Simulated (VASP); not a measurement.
# CuO (P6_3mc) in VASP: notebook

The runs below take CuO through single point, with PBEsol+U, PBE+U.

Program: VASP 6.6.1. These are calculated values, not measurements. Logs are shortened: lines on timing, memory, paths and dates and some standing lists are left out, and cuts for length are marked.

**1. The cell of the first run**

It takes space group P6_3mc (No. 186, hexagonal). The conventional cell has a = 3.288 Å, b = 3.288 Å, c = 5.385 Å, α = 90.00°, β = 90.00°, γ = 120.00°. Within 2.7 Å of Cu (site symmetry 3m) lie 4 O at 2.01 to 2.02 Å. Within 2.7 Å of O (site symmetry 3m) lie 4 Cu at 2.01 to 2.02 Å.

**2. Single point, PBEsol+U**

Contents of INCAR:

```
PREC = Accurate
ENCUT = 820
EDIFF = 1E-6
ISMEAR = -1
SIGMA = 0.05
LREAL = False
LASPH = True
NELM = 200
ALGO = Normal
ISIF = 2
LWAVE = False
LCHARG = False
LMAXMIX = 4
LDAU = True
LDAUTYPE = 2
LDAUL = 2 -1
LDAUU = 4.5 0
LDAUJ = 0 0
LDAUPRINT = 1
GGA = PS
NBANDS = 33
GGA_COMPAT = False
```

Contents of KPOINTS:

```
Automatic mesh
0
Gamma
  9 9 5
```

Contents of POSCAR:

```
CuO
1.0
    3.2880244300      0.0000000000      0.0000000000
   -1.6440122100      2.8475126800      0.0000000000
    0.0000000000      0.0000000000      5.3850248600
Cu O
2 2
Direct
    0.6666666667      0.3333333333      0.0000000000
    0.3333333333      0.6666666667      0.5000000000
    0.6666666667      0.3333333333      0.6252000000
    0.3333333333      0.6666666667      0.1252000000
```

Potentials or basis: VASP PAW PBE potentials, release 64 (Cu_sv_GW, O).

Started as:

```bash
> cat potpaw_PBE.64/Cu_sv_GW/POTCAR potpaw_PBE.64/O/POTCAR > POTCAR
> mpirun -np 1 vasp_std > vasp.out
```

OUTCAR:

```text
PREC = Accurate
   ENCUT = 820
   EDIFF = 1E-6
   ISMEAR = -1
   LREAL = False
   LASPH = True
   NELM = 200
   ISIF = 2
   GGA = PS

 ion  position               nearest neighbor table
   1  0.667  0.333  0.000-   4 2.01   4 2.01   4 2.01   3 2.02
   2  0.333  0.667  0.500-   3 2.01   3 2.01   3 2.01   4 2.02
   3  0.667  0.333  0.625-   2 2.01   2 2.01   2 2.01   1 2.02
   4  0.333  0.667  0.125-   1 2.01   1 2.01   1 2.01   2 2.02

  LATTYP: Found a hexagonal cell.
 ALAT       =     3.2880244300
 C/A-ratio  =     1.6377691148

  Lattice vectors:

 A1 = (   3.2880244300,   0.0000000000,   0.0000000000)
 A2 = (  -1.6440122100,   2.8475126800,   0.0000000000)
 A3 = (   0.0000000000,   0.0000000000,   5.3850248600)

Analysis of symmetry for initial positions (statically):
=====================================================================
 Subroutine PRICEL returns:
 Original cell was already a primitive cell.

 Routine SETGRP: Setting up the symmetry group for a
 hexagonal supercell.

 Subroutine GETGRP returns: Found 12 space group operations
 (whereof  6 operations were pure point group operations)
 out of a pool of 24 trial point group operations.

The static configuration has the point symmetry C_3v.
 The point group associated with its full space group is C_6v.

Analysis of symmetry for dynamics (positions and initial velocities):
=====================================================================
 Subroutine PRICEL returns:
 Original cell was already a primitive cell.

 Routine SETGRP: Setting up the symmetry group for a
 hexagonal supercell.

 Subroutine GETGRP returns: Found 12 space group operations
 (whereof  6 operations were pure point group operations)
 out of a pool of 24 trial point group operations.

The dynamic configuration has the point symmetry C_3v.
 The point group associated with its full space group is C_6v.

 Subroutine INISYM returns: Found 12 space group operations
[... 183 lines left out ...]
 -0.0000  0.9104 -0.0000  0.0000  0.0330
 -0.0000 -0.0000  0.8871 -0.0000 -0.0000
  0.0330  0.0000 -0.0000  0.9104  0.0000
 -0.0000  0.0330 -0.0000  0.0000  0.8922

spin component  2

  0.8922 -0.0000 -0.0000  0.0330 -0.0000
 -0.0000  0.9104 -0.0000  0.0000  0.0330
 -0.0000 -0.0000  0.8871 -0.0000 -0.0000
  0.0330  0.0000 -0.0000  0.9104  0.0000
 -0.0000  0.0330 -0.0000  0.0000  0.8922

 occupancies and eigenvectors

  o =  0.8670  v = -0.3178 -0.5558  0.0000  0.2423  0.7289  0.0000  0.0000  0.0000  0.0000  0.0000      0.0000  0.0000  0.0000  0.0000  0.0000  0.0000  0.0000  0.0000  0.0000  0.0000
  o =  0.8670  v =  0.0000  0.0000  0.0000  0.0000  0.0000 -0.3178 -0.5558  0.0000  0.2423  0.7289      0.0000  0.0000  0.0000  0.0000  0.0000  0.0000  0.0000  0.0000  0.0000  0.0000
  o =  0.8670  v = -0.7289  0.2423 -0.0000  0.5558 -0.3178  0.0000  0.0000  0.0000  0.0000  0.0000      0.0000  0.0000  0.0000  0.0000  0.0000  0.0000  0.0000  0.0000  0.0000  0.0000
  o =  0.8670  v =  0.0000  0.0000  0.0000  0.0000  0.0000 -0.7289  0.2423 -0.0000  0.5558 -0.3178      0.0000  0.0000  0.0000  0.0000  0.0000  0.0000  0.0000  0.0000  0.0000  0.0000
  o =  0.8871  v =  0.0000  0.0000  0.0000  0.0000  0.0000  0.0000 -0.0000 -1.0000 -0.0000  0.0000      0.0000  0.0000  0.0000  0.0000  0.0000  0.0000  0.0000  0.0000  0.0000  0.0000
  o =  0.8871  v =  0.0000 -0.0000 -1.0000 -0.0000  0.0000  0.0000  0.0000  0.0000  0.0000  0.0000      0.0000  0.0000  0.0000  0.0000  0.0000  0.0000  0.0000  0.0000  0.0000  0.0000
  o =  0.9355  v =  0.0000  0.0000  0.0000  0.0000  0.0000  0.2423 -0.7289  0.0000  0.3178 -0.5558      0.0000  0.0000  0.0000  0.0000  0.0000  0.0000  0.0000  0.0000  0.0000  0.0000
  o =  0.9355  v =  0.2423 -0.7289  0.0000  0.3178 -0.5558  0.0000  0.0000  0.0000  0.0000  0.0000      0.0000  0.0000  0.0000  0.0000  0.0000  0.0000  0.0000  0.0000  0.0000  0.0000
  o =  0.9355  v =  0.0000  0.0000  0.0000  0.0000  0.0000 -0.5558 -0.3178  0.0000 -0.7289 -0.2423      0.0000  0.0000  0.0000  0.0000  0.0000  0.0000  0.0000  0.0000  0.0000  0.0000
  o =  0.9355  v = -0.5558 -0.3178  0.0000 -0.7289 -0.2423  0.0000  0.0000  0.0000  0.0000  0.0000      0.0000  0.0000  0.0000  0.0000  0.0000  0.0000  0.0000  0.0000  0.0000  0.0000

 number of electron      50.0000013 magnetization

 Free energy of the ion-electron system (eV)
  ---------------------------------------------------
  ext. energy  EPLUGINS =         0.00000000
  ---------------------------------------------------
  free energy    TOTEN  =       -16.37872332 eV

  energy without entropy =      -16.33241531  energy(sigma->0) =      -16.35556932

 E-fermi :   2.4374     XC(G=0): -11.0854

 val. band max:        2.4349793454   @ k =   0.1111   0.1111   0.4000
 cond. band min:       2.4426343791   @ k =   0.1111   0.0000   0.2000
 fundamental gap:      0.0076550338
 Fermi energy:         2.4374063380

 k-point     1 :       0.0000    0.0000    0.0000
  band No.  band energies     occupation
      1    -107.6330      2.00000
      2    -107.6327      2.00000
      3     -65.2114      2.00000
      4     -65.2114      2.00000
      5     -65.2105      2.00000
      6     -65.2105      2.00000
[... 853 lines left out ...]
     32      12.9176      0.00000
     33      15.9419      0.00000

 [... further k-points ...]

------------------------ aborting loop because EDIFF is reached ----------------------------------------

  FORCE on cell =-STRESS in cart. coord.  units (eV):
  Direction    XX          YY          ZZ          XY          YZ          ZX
  --------------------------------------------------------------------------------------
  -------------------------------------------------------------------------------------
  Total       -5.0860267     -5.0860267     -4.5070374     -0.0000000     -0.0000000      0.0000000
  in kB     -161.6221216   -161.6221211   -143.2231843     -0.0000003     -0.0000000      0.0000000
  external PRESSURE =    -155.4891423 kB  Pullay stress =       0.0000000 kB

 VOLUME and BASIS-vectors are now :
 -----------------------------------------------------------------------------
  energy-cutoff  :      820.00
  volume of cell :       50.42
      direct lattice vectors                 reciprocal lattice vectors
     3.288024430  0.000000000  0.000000000     0.304133993  0.175591843  0.000000000
    -1.644012210  2.847512680  0.000000000     0.000000000  0.351183686  0.000000000
     0.000000000  0.000000000  5.385024860     0.000000000  0.000000000  0.185700164

 POSITION                                       TOTAL-FORCE (eV/Angst)
 -----------------------------------------------------------------------------------
      1.64401      0.94917      0.00000        -0.000000     -0.000000     -0.036209
      0.00000      1.89834      2.69251         0.000000      0.000000     -0.036209
      1.64401      0.94917      3.36672        -0.000000      0.000000      0.036209
      0.00000      1.89834      0.67421        -0.000000     -0.000000      0.036209
 -----------------------------------------------------------------------------------
    total drift:                                0.000000     -0.000000      0.002366

  FREE ENERGIE OF THE ION-ELECTRON SYSTEM (eV)
  ---------------------------------------------------
  free  energy   TOTEN  =       -16.3787233233 eV

  energy  without entropy=      -16.3324153069  energy(sigma->0) =      -16.35556932
```

Run time: 2.2 min. Hardware: 1 thread of AMD EPYC 7R13 (Zen 3), shared host; peak memory 0.26 GiB.

Results:

```yaml
Free_energy: -16.3787 eV
Pressure: -15.5 GPa
Largest_force: 0.036 eV/Å
Band_gap_on_the_k_mesh: zero (bands 25 and 26 overlap by 1.44 eV)
```

Forces on the atoms (eV/Å):
```
Cu   0.000  0.000 -0.036
Cu   0.000  0.000 -0.036
O    0.000  0.000  0.036
O    0.000  0.000  0.036
```

Eigenvalues of the final occupation matrices:
```csv
site,spin,trace,eigenvalues
site 1 d,1,4.49,0.87 0.87 0.89 0.94 0.94
site 1 d,2,4.49,0.87 0.87 0.89 0.94 0.94
site 2 d,1,4.49,0.87 0.87 0.89 0.94 0.94
site 2 d,2,4.49,0.87 0.87 0.89 0.94 0.94
```

Caveat: the cell stands under tension; the PAW data sets were made with another functional, which shifts forces and pressure a little; U without spin polarisation on a metal has little footing.

**3. Single point, PBE+U**

Contents of INCAR:

```
SYSTEM = CuO
ALGO     = Normal         ! electronic algorithm
EDIFF    = 1E-6           ! SCF threshold, eV
ENCUT    = 820            ! plane-wave cutoff, eV
GGA      = PE             ! functional
GGA_COMPAT= .False.      
ISIF     = 2              ! what is computed and relaxed
ISMEAR   = -1             ! smearing method
LASPH    = .True.         ! aspherical terms in the spheres
LCHARG   = .False.        ! write CHGCAR
LDAU     = .True.         ! DFT+U
LDAUJ    = 0 0          
LDAUL    = 2 -1           ! shell
LDAUPRINT= 1            
LDAUTYPE = 2            
LDAUU    = 8 0            ! U, eV
LMAXMIX  = 4              ! l up to which the mixer works
LREAL    = .False.        ! projectors in reciprocal space
LWAVE    = .False.        ! write WAVECAR
NBANDS   = 33             ! bands
NELM     = 200            ! most SCF steps
PREC     = Accurate       ! precision mode
SIGMA    = 0.05           ! smearing width, eV
```

Contents of KPOINTS:

```
k-points
0
Gamma
  9 9 5
  0 0 0
```

POSCAR is that of step 2.

Potentials or basis: VASP PAW PBE potentials, release 64 (Cu_sv_GW, O).

Started as:

```bash
> cat potpaw_PBE.64/Cu_sv_GW/POTCAR potpaw_PBE.64/O/POTCAR > POTCAR
> mpirun -np 1 vasp_std > vasp.out
```

It took 2.3 min on 1 thread of Intel Xeon Platinum 8488C (Sapphire Rapids), shared host; peak memory 0.29 GiB.

Results (log left out):

```yaml
Free_energy: -11.8715 eV
Pressure: -9.3 GPa
Largest_force: 0.008 eV/Å
Band_gap_on_the_k_mesh: zero (bands 25 and 26 overlap by 1.50 eV)
```

Forces in eV/Å, atoms in the order of the input:
```
Cu   0.000  0.000 -0.008
Cu   0.000  0.000 -0.008
O    0.000  0.000  0.008
O    0.000  0.000  0.008
```

Stress tensor (GPa, compression positive):
```
-10.05   0.00   0.00
  0.00 -10.05   0.00
  0.00   0.00  -7.79
```

Levels at points of the mesh, in eV from the Fermi level:
```csv
k point,band 21,band 22,band 23,band 24,band 25,band 26,band 27,band 28,band 29,band 30
"(0.00, 0.00, 0.00)",-2.15,0.06,0.06,0.66,0.82,0.82,1.90,6.68,8.48,14.50
```

Eigenvalues of the final occupation matrices:
```tsv
site	spin	trace	eigenvalues
site 1 d	1	4.54	0.88 0.88 0.90 0.94 0.94
site 1 d	2	4.54	0.88 0.88 0.90 0.94 0.94
site 2 d	1	4.54	0.88 0.88 0.90 0.94 0.94
site 2 d	2	4.54	0.88 0.88 0.90 0.94 0.94
```

Caveat: the cell stands under tension; U without spin polarisation on a metal has little footing.

**4. Single point, PBE+U**

Contents of INCAR:

```
SYSTEM = CuO
ALGO = Normal ; EDIFF = 1E-6
ENCUT = 820 ; GGA = PE
GGA_COMPAT = .FALSE. ; ISIF = 2
ISMEAR = -1 ; LASPH = .TRUE.
LCHARG = .FALSE. ; LDAU = .TRUE.
LDAUJ = 0 0 ; LDAUL = 2 -1
LDAUPRINT = 1 ; LDAUTYPE = 2
LDAUU = 6 0 ; LMAXMIX = 4
LREAL = .FALSE. ; LWAVE = .FALSE.
NBANDS = 33 ; NELM = 200
PREC = Accurate ; SIGMA = 0.05
```

Contents of KPOINTS:

```
k-points
0
G
  9 9 5
  0 0 0
```

POSCAR is that of step 3.

Started as:

```bash
> cat potpaw_PBE.64/Cu_sv_GW/POTCAR potpaw_PBE.64/O/POTCAR > POTCAR
> mpirun -np 1 vasp_std > vasp.out
```

Run time: 2 min. Hardware: 1 thread of Intel Xeon Platinum 8259CL at 2.50GHz (Skylake/Cascade Lake), shared host; peak memory 0.29 GiB.

Results (log left out):

| Property | Result |
| --- | --- |
| Free energy | -13.5567 eV |
| Pressure | -9.4 GPa |
| Largest force | 0.025 eV/Å |
| Band gap on the k mesh | zero (bands 25 and 26 overlap by 1.46 eV) |

Forces in eV/Å, atoms in the order of the input:
```
Cu   0.000  0.000 -0.025
Cu   0.000  0.000 -0.025
O    0.000  0.000  0.025
O    0.000  0.000  0.025
```

Stress tensor (GPa, compression positive):
```
-10.04   0.00   0.00
  0.00 -10.04   0.00
  0.00   0.00  -7.98
```

Levels at points of the mesh, in eV from the Fermi level:
```
           k point  band 21  band 22  band 23  band 24  band 25  band 26  band 27  band 28  band 29  band 30
(0.00, 0.00, 0.00)    -1.97     0.05     0.05     0.67     0.81     0.81     1.66     6.41     8.29    14.24
```

Eigenvalues of the final occupation matrices:
```tsv
site	spin	trace	eigenvalues
site 1 d	1	4.52	0.87 0.87 0.89 0.94 0.94
site 1 d	2	4.52	0.87 0.87 0.89 0.94 0.94
site 2 d	1	4.52	0.87 0.87 0.89 0.94 0.94
site 2 d	2	4.52	0.87 0.87 0.89 0.94 0.94
```

Caveat: the cell stands under tension; U without spin polarisation on a metal has little footing.

**5. The runs side by side**

```tsv
level	U	gap on the mesh (eV)	pressure (GPa)	largest force (eV/Å)
PBEsol+U	Cu d U = 4.5 eV	none	-15.5	0.04
PBE+U	Cu d U = 8.0 eV	none	-9.3	0.01
PBE+U	Cu d U = 6.0 eV	none	-9.4	0.03
```

Alike in all rows: task single point; potentials or basis VASP PAW PBE potentials, release 64 (Cu_sv_GW, O); no spin polarisation; cell as given; k mesh 9 × 9 × 5; cutoff (eV) 820; smearing fermi-dirac 0.05 eV.

The pressure there spans -15.5 GPa (PBEsol+U) to -9.3 GPa (PBE+U); a positive pressure means that this level wants a larger cell, a negative one a smaller.

Caveats: the cell stands under tension; U without spin polarisation on a metal has little footing; the PAW data sets were made with another functional, which shifts forces and pressure a little (at least some runs).

Absolute energies hang on the potentials; compare differences alone.

The gap in the log of VASP goes by the Fermi energy; the results here count the filled bands.